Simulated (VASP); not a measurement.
A run of VASP 6.6.1 is set up as follows.

File POSCAR:

```
SiO2
1.0
    4.1851894797      0.0000000000      0.0000000000
    0.0000000000      4.1851894797      0.0000000000
    0.0000000000      0.0000000000      2.6688395709
Si O
2 4
Direct
    0.0000000000      0.0000000000      0.0000000000
    0.5000000000      0.5000000000      0.5000000000
    0.3061010388      0.3061010388      0.0000000000
    0.1938989612      0.8061010388      0.5000000000
    0.6938989612      0.6938989612      0.0000000000
    0.8061010388      0.1938989612      0.5000000000
```

INCAR.step1

```
SYSTEM = SiO2
PREC = Accurate
ENCUT = 520
EDIFF = 1E-5
ISMEAR = 0
SIGMA = 0.01
LREAL = .False.
LASPH = .True.
NELM = 60
ALGO = Normal
ISIF = 2
LWAVE = .True.
GGA = PE
NBANDS = 25
KPAR = 4
```

File INCAR.step2:

```
SYSTEM = SiO2
PREC = Accurate
ENCUT = 520
EDIFF = 1E-7
ISMEAR = 0
SIGMA = 0.01
LREAL = .False.
LASPH = .True.
NELM = 60
ALGO = Normal
ISIF = 2
LWAVE = .False.
LCHARG = .True.
GGA = PE
LHFCALC = .True.
HFSCREEN = 0.2079
PRECFOCK = Fast
LVHAR = .True.
ISTART = 1
NBANDS = 25
KPAR = 4
```

File KPOINTS:

```
Automatic mesh
0
Gamma
  4 4 6
  0 0 0
```

Potentials or basis: VASP PAW PBE potentials, release 64 (Si, O).

Command:

```bash
$ cat potpaw_PBE.64/Si/POTCAR potpaw_PBE.64/O/POTCAR > POTCAR
$ cp INCAR.step1 INCAR
$ mpirun -np 4 vasp_std > vasp.out
$ cp INCAR.step2 INCAR
$ mpirun -np 4 vasp_std > vasp.out
```

Problem. Predict the largest force.

Solution. 0.046 eV/Å.

Problem. What does it give for the pressure?

Solution. -2.0 GPa.

Forces on the atoms (eV/Å):
```
Si   0.000  0.000  0.000
Si   0.000  0.000  0.000
O    0.033  0.033  0.000
O   -0.033  0.033  0.000
O   -0.033 -0.033  0.000
O    0.033 -0.033  0.000
```

Caveat: the PAW data sets were made with another functional, which shifts forces and pressure a little.

Run time: the HSE06 single point behind this (6 atoms in its input) took 7.1 min of wall time on 4 MPI ranks of Intel Xeon Platinum 8375C (Ice Lake). The host was shared with other jobs, which can slow a run.
